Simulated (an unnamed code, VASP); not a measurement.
# GaAs in VASP and in the unnamed code

```
CELL_PARAMETERS angstrom
6.57017 0.00000 0.00000
0.00000 6.91106 0.00000
0.00000 0.00000 19.98516
ATOMIC_POSITIONS crystal
Ga 0.96957 0.61450 0.37495
Ga 0.46957 0.38550 0.37495
Ga 0.01318 0.17528 0.44551
Ga 0.51318 0.82472 0.44551
Ga 0.01318 0.67529 0.55449
Ga 0.51318 0.32471 0.55449
Ga 0.96957 0.11450 0.62505
Ga 0.46957 0.88550 0.62505
As 0.62710 0.68204 0.33942
As 0.12710 0.31796 0.33942
As 0.63615 0.16290 0.45113
As 0.13615 0.83710 0.45113
As 0.63615 0.66290 0.54888
As 0.13615 0.33710 0.54888
As 0.62710 0.18203 0.66058
As 0.12710 0.81797 0.66058
```

Alike in both runs: functional PBEsol; k mesh 4 × 4 × 1; occupations gaussian, width 0.03 eV; no spin polarisation.

The unnamed code relaxed the structure, and its values are those at the end. VASP's run is a single point on that final structure, the one shown.

|  | VASP | unnamed code |
| --- | --- | --- |
| version | VASP 6.6.1 | unnamed code |
| potentials or method | VASP PAW PBE potentials, release 64 (Ga_d, As) | scalar-relativistic, plane waves, PAW |
| plane-wave cutoff (eV) | 400 | 420 |
| valence electrons in the cell | 144 | 224 |

```tsv
	VASP	unnamed code	unnamed code less VASP
gap on the k mesh at the Fermi level (eV)	1.54	1.54	+0.005
least direct gap on the mesh (eV)	1.57	1.57	0.000
rms of the force components (eV/Å)	0.009	0.003	-0.0065
```

VASP's potentials were made for PBE, not for PBEsol, and the unnamed code warns of the same on its side. With one functional, cell and mesh, what is left measures potentials, basis and numerics. VASP's potentials hold 144 valence electrons a cell and the unnamed code's 224, so a difference there can come from the potentials and not from the codes.

How long it took:

|  | VASP | unnamed code |
| --- | --- | --- |
| wall time | not given | 94 s |
| run on | 1 core | 2 threads |
| processor | Intel Xeon 8259CL | AMD EPYC 7R13 (Zen 3) |
| GPUs | none | 1 NVIDIA H100 GPU |
| launch command | `mpirun -np 1 vasp_std > vasp.out` | not recorded |

Each run was timed once on a shared host, so it is rough. The unnamed code's time covers its whole relaxation, of 7 steps. The unnamed code was a development build. These times show the scale of the cost.
